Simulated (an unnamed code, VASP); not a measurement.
## Mg2C: VASP beside the unnamed code

```
C Mg
1.0
     0.00000    2.65022    2.71094
     2.65022    0.00000    2.71094
     2.65022    2.65022    0.00000
C Mg
1 2
Direct
  0.00000 0.00000 0.00000
  0.25000 0.25000 0.25000
  0.75000 0.75000 0.75000
```

Change from the starting cell: biaxial_xy strain -2.2%.

Alike in both runs: task single point; functional HSE06; k mesh 6 × 6 × 6; no spin polarisation.

```csv
,VASP,unnamed code
version,VASP 6.6.1,unnamed code
potentials or method,"VASP PAW PBE potentials, release 64 (C, Mg)","plane waves, PAW"
plane-wave cutoff (eV),520,420
occupations,"gaussian, width 0.01 eV",fixed
valence electrons in the cell,8,24
```

|  | VASP | unnamed code | unnamed code less VASP |
| --- | --- | --- | --- |
| gap on the k mesh at the Fermi level (eV) | 1.35 | 1.36 | +0.007 |
| pressure (GPa) | 4.3 | 4.4 | +0.12 |
| traceless stress, the component that is largest in VASP (GPa) | -4.88 | -4.86 | +0.014 |

VASP's potentials hold 8 valence electrons a cell and the unnamed code's 24, so a difference there can come from the potentials and not from the codes. The unnamed code's warnings: stress exchange threshold loose, stress scf threshold loose.

How long it took:

|  | VASP | unnamed code |
| --- | --- | --- |
| wall time | not given | 22 s |
| run on | 1 core | 4 threads |
| processor | Intel Xeon Platinum 8259CL (Skylake/Cascade Lake) | not recorded |
| launch command | `mpirun -np 1 vasp_std > vasp.out` | `dft run input.yaml --threads 4 --pin off --max-ram 3686MiB --backend cpu --events-out ev --progress --plain --runs-dir out` |

Each time is that of a single run on a shared host, so it is rough. A run may also have computed things that aren't shown. The unnamed code was a development build.
